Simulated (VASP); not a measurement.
# TiB (I-4m2) in VASP: notebook, part 2 of 2

VASP 6.6.1. The steps go on from the part before.

### Step 3. Single point, LDA (strain +0.0150 x Voigt [0, 0, 1, 0, 0, 0])

INCAR

```
SYSTEM = TiB
PREC = Accurate ; ENCUT = 520
EDIFF = 1E-6 ; ISMEAR = 0
SIGMA = 0.15 ; LREAL = .False.
LASPH = .True. ; NELM = 80
ALGO = Normal ; ISIF = 2
LWAVE = .False. ; LCHARG = .True.
LELF = .True. ; LVHAR = .True.
NBANDS = 14
```

KPOINTS

```
regular mesh
0
Gamma
  20 20 20
  0 0 0
```

POSCAR

```
TiB
1.0
    0.0000000000      2.1010000000      2.1325150000
    2.1010000000      0.0000000000      2.1325150000
    2.1010000000      2.1010000000      0.0000000000
Ti B
1 1
Direct
    0.7500000000      0.7500000000      0.7500000000
    0.0000000000      0.0000000000      0.0000000000
```

Potentials or basis: VASP PAW LDA potentials, release 64 (Ti_sv, B).

Command:

```console
> cat potpaw_LDA.64/Ti_sv/POTCAR potpaw_LDA.64/B/POTCAR > POTCAR
> mpirun -np 1 vasp_std > vasp.out
```

OUTCAR:

```text
SYSTEM = TiB
   PREC = Accurate
   ENCUT = 520
   EDIFF = 1E-6
   ISMEAR = 0
   LREAL = .False.
   LASPH = .True.
   NELM = 80
   ISIF = 2

 ion  position               nearest neighbor table
   1  0.750  0.750  0.750-   2 1.83   2 1.83   2 1.83   2 1.83
   2  0.000  0.000  0.000-   1 1.83   1 1.83   1 1.83   1 1.83

  LATTYP: Found a body centered tetragonal cell.
 ALAT       =     2.9712626945
 C/A-ratio  =     1.4354267658

  Lattice vectors:

 A1 = (  -2.1010000000,   0.0000000000,   2.1325150000)
 A2 = (   2.1010000000,   0.0000000000,   2.1325150000)
 A3 = (   0.0000000000,   2.1010000000,  -2.1325150000)

Analysis of symmetry for initial positions (statically):
=====================================================================
 Subroutine PRICEL returns:
 Original cell was already a primitive cell.

 Routine SETGRP: Setting up the symmetry group for a
 body centered tetragonal supercell.

 Subroutine GETGRP returns: Found  8 space group operations
 (whereof  8 operations were pure point group operations)
 out of a pool of 16 trial point group operations.

The static configuration has the point symmetry D_2d.

Analysis of symmetry for dynamics (positions and initial velocities):
=====================================================================
 Subroutine PRICEL returns:
 Original cell was already a primitive cell.

 Routine SETGRP: Setting up the symmetry group for a
 body centered tetragonal supercell.

 Subroutine GETGRP returns: Found  8 space group operations
 (whereof  8 operations were pure point group operations)
 out of a pool of 16 trial point group operations.

The dynamic configuration has the point symmetry D_2d.

 Subroutine INISYM returns: Found  8 space group operations
 (whereof  8 operations are pure point group operations),
 and found     1 'primitive' translations

----------------------------------------------------------------------------------------

                                     Primitive cell

  volume of cell :      18.8267

  direct lattice vectors                    reciprocal lattice vectors
     0.000000000  2.101000000  2.132515000    -0.237981913  0.237981913  0.234464939
[... 119 lines left out ...]
  energy-cutoff  :      520.00
  volume of cell :       18.83
 maximum number of plane-waves:       532
   NGX = 11   NGY = 11   NGZ = 11

 number of electron      15.0000001 magnetization

 Free energy of the ion-electron system (eV)
  ---------------------------------------------------
  ext. energy  EPLUGINS =         0.00000000
  ---------------------------------------------------
  free energy    TOTEN  =       -12.19377850 eV

  energy without entropy =      -12.18492561  energy(sigma->0) =      -12.18935205

 E-fermi :   9.0192     XC(G=0): -12.9272

 val. band max:        9.0169959616   @ k =  -0.3000   0.0500   0.3000
 cond. band min:       9.0211361047   @ k =  -0.4000  -0.0000   0.3500
 fundamental gap:      0.0041401432
 Fermi energy:         9.0192280816

 k-point     1 :       0.0000    0.0000    0.0000
  band No.  band energies     occupation
      1     -45.2167      2.00000
      2     -21.7047      2.00000
      3     -21.6896      2.00000
      4     -21.6896      2.00000
      5       0.1880      2.00000
      6       7.0879      2.00000
      7       7.1401      2.00000
      8       7.1401      2.00000
      9      12.1130      0.00000
     10      12.2840      0.00000
     11      21.2599      0.00000
     12      21.4603      0.00000
     13      21.6835      0.00000
     14      21.6835      0.00000
[... 377 lines left out ...]
      1     -45.1193      2.00000
      2     -22.3330      2.00000
      3     -21.8211      2.00000
      4     -21.7736      2.00000
      5       2.9806      2.00000
      6       6.4891      2.00000
      7       7.7102      2.00000
      8       7.8974      2.00000
      9      12.2789      0.00000
     10      12.8095      0.00000
     11      16.0859      0.00000
     12      19.5335      0.00000
     13      20.1287      0.00000
     14      21.7775      0.00000

 [... further k-points ...]

------------------------ aborting loop because EDIFF is reached ----------------------------------------

  FORCE on cell =-STRESS in cart. coord.  units (eV):
  Direction    XX          YY          ZZ          XY          YZ          ZX
  --------------------------------------------------------------------------------------
  -------------------------------------------------------------------------------------
  Total       11.5818744     11.5818744     11.9217973      0.0000000      0.0000000      0.0000000
  in kB      985.6330034    985.6330034   1014.5608976      0.0000000      0.0000000      0.0000000
  external PRESSURE =     995.2756348 kB  Pullay stress =       0.0000000 kB

 VOLUME and BASIS-vectors are now :
 -----------------------------------------------------------------------------
  energy-cutoff  :      520.00
  volume of cell :       18.83
      direct lattice vectors                 reciprocal lattice vectors
     0.000000000  2.101000000  2.132515000    -0.237981913  0.237981913  0.234464939
     2.101000000  0.000000000  2.132515000     0.237981913 -0.237981913  0.234464939
     2.101000000  2.101000000  0.000000000     0.237981913  0.237981913 -0.234464939

 POSITION                                       TOTAL-FORCE (eV/Angst)
 -----------------------------------------------------------------------------------
      3.15150      3.15150      3.19877         0.000000      0.000000      0.000000
      0.00000      0.00000      0.00000        -0.000000     -0.000000      0.000000
 -----------------------------------------------------------------------------------
    total drift:                                0.000000      0.000000      0.000002

  FREE ENERGIE OF THE ION-ELECTRON SYSTEM (eV)
  ---------------------------------------------------
  free  energy   TOTEN  =       -12.1937784956 eV

  energy  without entropy=      -12.1849256137  energy(sigma->0) =      -12.18935205
```

stdout:

```text
POSCAR found type information on POSCAR TiB
 POSCAR found :  2 types and       2 ions
 scaLAPACK will be used
 LDA part: xc-table for (Slater(with rela. corr.)+CA(PZ))
 , standard interpolation
 POSCAR, INCAR and KPOINTS ok, starting setup
 FFT: planning ... GRIDC
 FFT: planning ... GRID_SOFT
 FFT: planning ... GRID
 WAVECAR not read
 entering main loop
```

Run time: 54 s. Hardware: 1 thread of Intel Xeon 6975P-C (Granite Rapids), shared host; peak memory 0.28 GiB.

Results:

| Item | Value |
| --- | --- |
| Free energy | -12.1938 eV |
| Pressure | 99.5 GPa |
| Band gap on the k mesh | zero (an odd number of electrons rules out a gap without spin polarisation) |

Caveat: the cell differs from its parent crystal (strain +0.0150 x Voigt [0, 0, 1, 0, 0, 0]); the cell stands under pressure; an odd number of electrons without spin polarisation forces a metal; a magnetic or distorted state may lie lower.

### Step 4. Single point, LDA (strain +0.0300 x Voigt [0, 0, 1, 0, 0, 0])

INCAR

```
SYSTEM = TiB
  ALGO = Normal
  EDIFF = 1E-7
  ENCUT = 520
  ISIF = 2
  ISMEAR = 0
  LASPH = .TRUE.
  LCHARG = .FALSE.
  LREAL = .FALSE.
  LWAVE = .FALSE.
  NBANDS = 14
  NELM = 60
  PREC = Accurate
  SIGMA = 0.15
```

KPOINTS

```
k-points
0
G
  20 20 20
  0 0 0
```

POSCAR

```
TiB
1.0
    0.0000000000      2.1010000000      2.1640300000
    2.1010000000      0.0000000000      2.1640300000
    2.1010000000      2.1010000000      0.0000000000
Ti B
1 1
Direct
    0.7500000000      0.7500000000      0.7500000000
    0.0000000000      0.0000000000      0.0000000000
```

Command:

```console
> cat potpaw_LDA.64/Ti_sv/POTCAR potpaw_LDA.64/B/POTCAR > POTCAR
> mpirun -np 1 vasp_std > vasp.out
```

It took 58 s on 1 thread of Intel Xeon 6975P-C (Granite Rapids), shared host; peak memory 0.28 GiB.

It converged, with:

```
Free energy            : -12.3663 eV
Pressure               : 93.6 GPa
Band gap on the k mesh : zero (an odd number of electrons rules out a gap without spin polarisation)
```

Stress tensor (GPa, compression positive):
```
91.85  0.00  0.00
 0.00 91.85  0.00
 0.00  0.00 97.10
```

Levels at points of the mesh, in eV from the Fermi level:
| k point | band 5 | band 6 | band 7 | band 8 | band 9 | band 10 | band 11 | band 12 |
| --- | --- | --- | --- | --- | --- | --- | --- | --- |
| (0.00, 0.00, 0.00) | -8.81 | -1.93 | -1.82 | -1.82 | 2.97 | 3.30 | 12.10 | 12.15 |
| (0.50, 0.00, 0.00) | -5.48 | -2.44 | -1.33 | -1.06 | 3.96 | 4.07 | 5.72 | 9.72 |
| (0.50, 0.50, 0.00) | -4.56 | -4.13 | 0.77 | 1.92 | 1.92 | 4.56 | 5.96 | 5.96 |
| (0.50, 0.00, 0.50) | -4.57 | -4.17 | 1.17 | 1.67 | 1.87 | 4.50 | 5.82 | 6.05 |

Caveat: the cell differs from its parent crystal (strain +0.0300 x Voigt [0, 0, 1, 0, 0, 0]); the stress differs along the axes, from 92 to 97 GPa; an odd number of electrons without spin polarisation forces a metal; a magnetic or distorted state may lie lower.

### Step 5. Summary

| cell | gap on the mesh (eV) | pressure (GPa) |
| --- | --- | --- |
| a = 2.927, b = 2.927, c = 2.971 Å, angles 59.5, 59.5, 61.0°, 2 atoms | none | 118.7 |
| a = 2.994, b = 2.994, c = 2.971 Å, angles 60.2, 60.2, 59.5°, 2 atoms | none | 99.5 |
| a = 3.016, b = 3.016, c = 2.971 Å, angles 60.5, 60.5, 59.0°, 2 atoms | none | 93.6 |

Alike in all rows: task single point; level LDA; potentials or basis VASP PAW LDA potentials, release 64 (Ti_sv, B); no spin polarisation; k mesh 20 × 20 × 20; cutoff (eV) 520; smearing gaussian 0.15 eV.

Caveats: an odd number of electrons without spin polarisation forces a metal; a magnetic or distorted state may lie lower; the stress differs along the axes, from 114 to 121 GPa (at least some runs); the cell stands under pressure (at least some runs); the stress differs along the axes, from 92 to 97 GPa (at least some runs).

Total energies depend on the potentials used, so only differences within one code and one set of settings carry meaning.
